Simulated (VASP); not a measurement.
# Ga27As27H (a cell with a defect) in VASP: single point with PBE

Aim: the single point of Ga27As27H (a cell with a defect) with PBE.

Everything below comes from runs of VASP 6.6.1. Logs are shortened: lines on timing, memory, paths and dates and some standing lists are left out, and cuts for length are marked.

### Step 1. The cell of the first run

The cell holds a defect, 55 atoms: a = 11.993 Å, b = 11.993 Å, c = 11.993 Å, α = 60.00°, β = 60.00°, γ = 60.00°.

### Step 2. Single point, PBE, collinear spin

INCAR reads:

```
SYSTEM = Ga27As27H
PREC     = Accurate       ! precision mode
ENCUT    = 520            ! plane-wave cutoff, eV
EDIFF    = 1E-7           ! SCF threshold, eV
ISMEAR   = 0              ! smearing method
SIGMA    = 0.05           ! smearing width, eV
LREAL    = Auto         
LASPH    = .TRUE.         ! aspherical terms in the spheres
NELM     = 150            ! most SCF steps
ALGO     = Normal         ! electronic algorithm
ISIF     = 2              ! what is computed and relaxed
LWAVE    = .FALSE.        ! write WAVECAR
LCHARG   = .FALSE.        ! write CHGCAR
ISPIN    = 2              ! spin polarisation
MAGMOM   = 0 0 0 0 0 0 0 0 0 0 0.01 0.01 0 0 0 0 0 0.01 0 0.01 0 0 0 0.05 0 0.01 0.01 0 0.01 0.01 0.01 0 0.01 0 0 0.02 0.01 0 0.01 0 0 0.02 0 0.01 0.01 0.01 0.01 0.01 0.01 0.02 0.02 0.02 0.01 0.02 0.01 ! initial moments
LORBIT   = 11             ! projections on sites
GGA      = PE             ! functional
NBANDS   = 280            ! bands
NCORE    = 4
```

KPOINTS reads:

```
regular mesh
0
G
  1 1 1
  0 0 0
```

POSCAR reads:

```
Ga27As27H
1.0
    0.0000000000      8.4805500000      8.4805500000
    8.4805500000      0.0000000000      8.4805500000
    8.4805500000      8.4805500000      0.0000000000
Ga As H
27 27 1
Direct
   -0.0017217110      0.0063035651     -0.0011347560
   -0.0015626584      0.0062336559      0.3313567977
    0.0137404170     -0.0018891066      0.6615869876
   -0.0023706667      0.3408974211     -0.0018555434
    0.0000300088      0.3386655503      0.3317487315
   -0.0001162282      0.3387181662      0.6645349744
   -0.0018221712      0.6735706091     -0.0014371688
   -0.0021073619      0.6727191971      0.3322302091
   -0.0018989899      0.6734737714      0.6646360320
    0.3309478255      0.0062357018     -0.0011224494
    0.3334560291      0.0019852341      0.3341486399
    0.3335147922      0.0019539237      0.6653500242
    0.3311130896      0.3388607401      0.0004803758
    0.3319050421      0.3381227209      0.3324120098
    0.3312179901      0.3386433903      0.6645069389
    0.3314473918      0.6727383581     -0.0016268716
    0.3316702132      0.6728398967      0.3320570087
    0.3394656911      0.6624030781      0.6666025520
    0.6609349320     -0.0018357895      0.0142902621
    0.6647516979      0.0020098940      0.3341244754
    0.6609637525     -0.0018610473      0.6615341970
    0.6640574511      0.3386334641      0.0005648110
    0.6639809621      0.3386981920      0.3317422079
    0.6696399789      0.3250894904      0.6701102650
    0.6641097609      0.6737090573     -0.0014621825
    0.6659842349      0.6624422136      0.3400726509
    0.6659681569      0.6623879686      0.6664036360
    0.0810244598      0.0909220287      0.0814413813
    0.0839905901      0.0888897743      0.4132392219
    0.0840335262      0.0889531642      0.7487736923
    0.0811161608      0.4237610777      0.0817491839
    0.0822853038      0.4226839058      0.4150090705
    0.0812305413      0.4236814160      0.7481934494
    0.0813426125      0.7567648111      0.0821298299
    0.0815684221      0.7566911711      0.4146845150
    0.0917194091      0.7465064084      0.7482518021
    0.4125842644      0.0890260469      0.0845942641
    0.4154157140      0.0875543446      0.4159801793
    0.4126637005      0.0888745013      0.7487929147
    0.4145031373      0.4226947343      0.0827820823
    0.4144422219      0.4227535402      0.4149255313
    0.4218512040      0.4101899137      0.7514116736
    0.4141414422      0.7566733480      0.0819237522
    0.4173490063      0.7507644836      0.4179369618
    0.4173556030      0.7507502426      0.7489244212
    0.7481609428      0.0888815164      0.0846499179
    0.7483008135      0.0888914887      0.4132059481
    0.7785321427     -0.0018144496      0.7791224595
    0.7476456210      0.4238545198      0.0817582738
    0.7509372176      0.4101998311      0.4223392882
    0.7508597300      0.4101916499      0.7515088969
    0.7478331957      0.7465866322      0.0922638463
    0.7484287635      0.7508359669      0.4178277647
    0.7477935533      0.7465840008      0.7482406195
    0.8316428574      0.8387956491      0.8323077403
```

Potentials or basis: VASP PAW PBE potentials, release 64 (Ga_d, As, H).

Launch:

```
> cat potpaw_PBE.64/Ga_d/POTCAR potpaw_PBE.64/As/POTCAR potpaw_PBE.64/H/POTCAR > POTCAR
> mpirun -np 4 vasp_gam > vasp.out
```

OUTCAR:

```text
SYSTEM = Ga27As27H
   PREC = Accurate
   ENCUT = 520
   EDIFF = 1E-7
   ISMEAR = 0
   LREAL = Auto
   LASPH = .TRUE.
   NELM = 150
   ISIF = 2
   ISPIN = 2
   LORBIT = 11
   GGA = PE

 ion  position               nearest neighbor table
   1  0.998  0.006  0.999-  34 2.44  28 2.45  30 2.45  46 2.45
   2  0.998  0.006  0.331-  35 2.44  28 2.45  29 2.45  47 2.45
   3  0.014  0.998  0.662-  30 2.44  29 2.44  48 2.44  36 2.46
   4  0.998  0.341  0.998-  33 2.45  31 2.45  28 2.45  49 2.45
   5  0.000  0.339  0.332-  50 2.44  32 2.44  29 2.45  31 2.45
   6  1.000  0.339  0.665-  51 2.44  32 2.44  30 2.45  33 2.45
[... 15 lines left out ...]
  22  0.664  0.339  0.001-  51 2.44  40 2.44  46 2.45  49 2.45
  23  0.664  0.339  0.332-  50 2.44  41 2.44  47 2.45  49 2.45
  24  0.670  0.325  0.670-  51 2.43  50 2.43  42 2.43
  25  0.664  0.674  0.999-  49 2.45  43 2.45  54 2.45  52 2.45
  26  0.666  0.662  0.340-  52 2.43  53 2.44  44 2.44  50 2.47
  27  0.666  0.662  0.666-  54 2.43  53 2.44  45 2.44  51 2.47
  28  0.081  0.091  0.081-   2 2.45  10 2.45   1 2.45   4 2.45
  29  0.084  0.089  0.413-   3 2.44  11 2.44   5 2.45   2 2.45
  30  0.084  0.089  0.749-   3 2.44  12 2.44   6 2.45   1 2.45
[... 22 lines left out ...]
  53  0.748  0.751  0.418-  27 2.44  26 2.44   8 2.44  20 2.46
  54  0.748  0.747  0.748-  27 2.43   9 2.45  25 2.45  21 2.46
  55  0.832  0.839  0.832-  48 1.56

  LATTYP: Found a face centered cubic cell.
 ALAT       =    16.9611000000

  Lattice vectors:

 A1 = (   0.0000000000,   8.4805500000,   8.4805500000)
 A2 = (   8.4805500000,   0.0000000000,   8.4805500000)
 A3 = (   8.4805500000,   8.4805500000,   0.0000000000)

Analysis of symmetry for initial positions (statically):
=====================================================================
 Subroutine PRICEL returns:
 Original cell was already a primitive cell.

 Routine SETGRP: Setting up the symmetry group for a
 face centered cubic supercell.

 Subroutine GETGRP returns: Found  1 space group operations
 (whereof  1 operations were pure point group operations)
 out of a pool of 48 trial point group operations.

The static configuration has the point symmetry C_1 .

Analysis of symmetry for dynamics (positions and initial velocities):
=====================================================================
 Subroutine PRICEL returns:
 Original cell was already a primitive cell.

 Routine SETGRP: Setting up the symmetry group for a
 face centered cubic supercell.

 Subroutine GETGRP returns: Found  1 space group operations
 (whereof  1 operations were pure point group operations)
 out of a pool of 48 trial point group operations.

The dynamic configuration has the point symmetry C_1 .

Analysis of structural, dynamic, and magnetic symmetry:
=====================================================================
 Subroutine PRICEL returns:
 Original cell was already a primitive cell.

 Routine SETGRP: Setting up the symmetry group for a
 face centered cubic supercell.

 Subroutine GETGRP returns: Found  1 space group operations
 (whereof  1 operations were pure point group operations)
 out of a pool of 48 trial point group operations.

The overall configuration has the point symmetry C_1 .

 Subroutine INISYM returns: Found  1 space group operations
 (whereof  1 operations are pure point group operations),
 and found     1 'primitive' translations

----------------------------------------------------------------------------------------

                                     Primitive cell

  volume of cell :    1219.8377

  direct lattice vectors                    reciprocal lattice vectors
     0.000000000  8.480550000  8.480550000    -0.058958440  0.058958440  0.058958440
     8.480550000  0.000000000  8.480550000     0.058958440 -0.058958440  0.058958440
     8.480550000  8.480550000  0.000000000     0.058958440  0.058958440 -0.058958440

  length of vectors
[... 164 lines left out ...]
   EDIFF  = 0.1E-06   stopping-criterion for ELM
   LREAL  =      T    real-space projection
   EDIFFG = 0.1E-05   stopping-criterion for IOM
   NSW    =      0    number of steps for IOM
   IBRION =     -1    ionic relax: 0-MD 1-quasi-New 2-CG
   NFREE  =      0    steps in history (QN), initial steepest desc. (CG)
   ISIF   =      2    stress and relaxation
   ISYM   =      2    0-nonsym 1-usesym 2-fastsym
   POTIM  = 0.5000    time-step for ionic-motion
   TEBEG  =    0.0;   TEEND  =   0.0 temperature during run
   PSTRESS=    0.0 pullay stress
   NELECT =     487.0000    total number of electrons
   NUPDOWN=      -1.0000    fix difference up-down
   EMIN   =  10.00;   EMAX   =-10.00  energy-range for DOS
   EFERMI =   0.00;   METHOD = LEGACY
   ISMEAR =     0;   SIGMA  =   0.05  broadening in eV -4-tet -1-fermi 0-gaus
   EFERMI_NEDOS =   21; number of points for ismear=-14 and -15
   IALGO  =     38    algorithm
   IMIX   =      4    mixing-type and parameters
     AMIX     =   0.40;   BMIX     =  1.00
     AMIX_MAG =   1.60;   BMIX_MAG =  1.00
  volume/ion in A,a.u.               =      22.18       149.67
  Fermi-wavevector in a.u.,A,eV,Ry     =   1.205454  2.277977 19.770873  1.453118
  Thomas-Fermi vector in A             =   2.341149
   LORBIT       =     11    0 simple, 1 ext, 2 COOP (PROOUT), +10 PAW based schemes
   GGA     = PE    functional components
   LHFCALC =     F    Hartree Fock is set to
   AEXX    =    0.0000 exact exchange contribution
   IVDW    =     0    specifies the selected vdW correction
   LEPSILON=     F    determine dielectric tensor
   LRPA    =     F    only Hartree local field effects (RPA)
 spin polarized calculation
 Gauss-broadening in eV      SIGMA  =   0.05
  energy-cutoff  :      520.00
  volume of cell :     1219.84
 maximum number of plane-waves:     16372
 NGX is ok and might be reduce to    84

 number of electron     487.0000014 magnetization       0.7326552

 Free energy of the ion-electron system (eV)
  ---------------------------------------------------
  ext. energy  EPLUGINS =         0.00000000
  ---------------------------------------------------
  free energy    TOTEN  =      -209.30984143 eV

  energy without entropy =     -209.29458890  energy(sigma->0) =     -209.30221517

 E-fermi :   4.4554     XC(G=0):  -9.5391

 val. band max:        4.4162070492   @ k =   0.0000   0.0000   0.0000
 cond. band min:       4.4946234072   @ k =   0.0000   0.0000   0.0000
 fundamental gap:      0.0784163580
 Fermi energy:         4.4554152282

 spin component 1

 k-point     1 :       0.0000    0.0000    0.0000
  band No.  band energies     occupation
      1     -10.9933      1.00000
      2     -10.9742      1.00000
      3     -10.9716      1.00000
      4     -10.9712      1.00000
      5     -10.9700      1.00000
      6     -10.9695      1.00000
[... 247 lines left out ...]
    254       5.5493      0.00000
    255       5.5525      0.00000
 Fermi energy:         4.4554152282

 spin component 2

 k-point     1 :       0.0000    0.0000    0.0000
  band No.  band energies     occupation
      1     -10.9905      1.00000
      2     -10.9722      1.00000
      3     -10.9694      1.00000
      4     -10.9690      1.00000
      5     -10.9683      1.00000
      6     -10.9673      1.00000
[... 247 lines left out ...]
    254       5.5625      0.00000
    255       5.5626      0.00000
 [bands above 255 left out]

------------------------ aborting loop because EDIFF is reached ----------------------------------------

  FORCE on cell =-STRESS in cart. coord.  units (eV):
  Direction    XX          YY          ZZ          XY          YZ          ZX
  --------------------------------------------------------------------------------------
  -------------------------------------------------------------------------------------
  Total       43.0788921     43.1169512     43.0977927      1.7096298      1.7096877     -1.7302381
  in kB       56.5813174     56.6313056     56.6061422      2.2454873      2.2455633     -2.2725549
  external PRESSURE =      56.6062551 kB  Pullay stress =       0.0000000 kB

 VOLUME and BASIS-vectors are now :
 -----------------------------------------------------------------------------
  energy-cutoff  :      520.00
  volume of cell :     1219.84
      direct lattice vectors                 reciprocal lattice vectors
     0.000000000  8.480550000  8.480550000    -0.058958440  0.058958440  0.058958440
     8.480550000  0.000000000  8.480550000     0.058958440 -0.058958440  0.058958440
     8.480550000  8.480550000  0.000000000     0.058958440  0.058958440 -0.058958440

 POSITION                                       TOTAL-FORCE (eV/Angst)
 -----------------------------------------------------------------------------------
      8.52438     16.93688      8.51941         0.000142      0.015686     -0.003070
      2.86295     11.27739      8.52016        -0.010416      0.001796     -0.006593
     14.07515      5.72715      8.58106         0.002553     -0.006282     -0.002852
     11.35581     16.92526     11.35144         0.007989     -0.004095      0.002005
      5.68548      2.81367      2.87232         0.003099     -0.008129      0.006212
      8.50814     14.11519     11.35208         0.003346      0.000738      0.010587
[... 47 lines left out ...]
     12.67693     12.68719     12.67314        -0.008332     -0.009164     -0.008257
     14.17188     14.11122     14.16624        -0.036641      0.036270     -0.036721
 -----------------------------------------------------------------------------------
    total drift:                               -0.023065     -0.038451      0.028956

  FREE ENERGIE OF THE ION-ELECTRON SYSTEM (eV)
  ---------------------------------------------------
  free  energy   TOTEN  =      -209.3098414335 eV

  energy  without entropy=     -209.2945889012  energy(sigma->0) =     -209.30221517

 total charge

# of ion       s       p       d       tot
------------------------------------------
    1        0.841   0.833   9.999  11.673
    2        0.841   0.833   9.999  11.673
    3        0.859   0.825   9.997  11.681
    4        0.840   0.833   9.999  11.672
    5        0.843   0.834   9.999  11.676
    6        0.843   0.834  10.000  11.676
[... 47 lines left out ...]
   54        1.195   1.638   0.032   2.865
   55        0.529   0.021   0.000   0.550
--------------------------------------------------
tot         55.473  67.108 270.752 393.332

 magnetization (x)

# of ion       s       p       d       tot
------------------------------------------
    1        0.003   0.000   0.000   0.004
    2        0.003   0.000   0.000   0.004
    3        0.005   0.000   0.001   0.007
    4        0.003  -0.000   0.000   0.003
    5        0.005   0.000   0.000   0.005
    6        0.005   0.000   0.000   0.005
[... 47 lines left out ...]
   54        0.009   0.008   0.000   0.017
   55        0.006   0.000   0.000   0.006
--------------------------------------------------
tot          0.365   0.132   0.013   0.510
```

Run time: 12 min. Hardware: 4 MPI ranks of Intel Xeon Platinum 8259CL at 2.50GHz (Skylake/Cascade Lake), shared host; peak memory 0.62 GiB.

Results:

* Free energy: -209.3098 eV
* Pressure: 5.7 GPa
* Largest force: 0.073 eV/Å
* Net moment: 0.73 μB per cell
* Site moments: Ga +0.00, +0.01, +0.02, +0.08 (each value once); As +0.00, +0.01, +0.02 (each value once); H +0.01 μB
* Valence electrons inside the program's atomic spheres: Ga 11.67, 11.68, 11.70, 11.64 (each value once); As 2.87, 2.88, 2.89 (each value once); H 0.55

Forces in eV/Å, atoms in the order of the input:
```
Ga   0.000  0.016 -0.003
Ga  -0.010  0.002 -0.007
Ga   0.003 -0.006 -0.003
Ga   0.008 -0.004  0.002
Ga   0.003 -0.008  0.006
Ga   0.003  0.001  0.011
Ga   0.000  0.000 -0.008
Ga  -0.003  0.004  0.006
Ga  -0.003  0.001 -0.003
Ga  -0.001  0.006 -0.014
Ga  -0.010 -0.008 -0.002
Ga   0.009  0.006 -0.001
Ga   0.004 -0.002 -0.003
Ga   0.010 -0.002  0.009
Ga   0.004 -0.010  0.005
Ga   0.010  0.012  0.000
Ga  -0.006 -0.003 -0.005
Ga  -0.007 -0.005 -0.013
Ga   0.001 -0.006  0.001
Ga  -0.002  0.007  0.011
Ga   0.003  0.003  0.007
Ga   0.014 -0.003  0.004
Ga   0.001 -0.009  0.003
Ga  -0.011  0.007 -0.013
Ga  -0.002  0.006 -0.008
Ga  -0.017 -0.003 -0.002
Ga   0.007  0.021  0.003
As   0.005 -0.011  0.004
As   0.008  0.001 -0.003
As   0.002 -0.001 -0.007
As   0.000  0.011  0.006
As   0.001 -0.002 -0.009
As  -0.005 -0.001  0.000
As  -0.009 -0.006  0.004
As   0.004 -0.001 -0.003
As   0.001  0.002  0.016
As  -0.002  0.001  0.003
As   0.004  0.000  0.001
As  -0.003  0.002  0.002
As  -0.007 -0.003  0.000
As  -0.005  0.003 -0.002
As  -0.012  0.005  0.002
As   0.002  0.000  0.009
As   0.002  0.001  0.003
As  -0.002 -0.008  0.016
As  -0.006 -0.001  0.008
As   0.003  0.001  0.000
As   0.042 -0.042  0.042
As  -0.005  0.000 -0.005
As   0.007  0.010 -0.012
As  -0.009 -0.002  0.002
As   0.010 -0.005 -0.008
As   0.010 -0.001 -0.009
As  -0.008 -0.009 -0.008
H   -0.037  0.036 -0.037
```

Stress tensor (GPa, compression positive):
```
 5.66  0.22 -0.23
 0.22  5.66  0.22
-0.23  0.22  5.66
```

Caveat: the k points lie up to 0.64 Å⁻¹ apart.
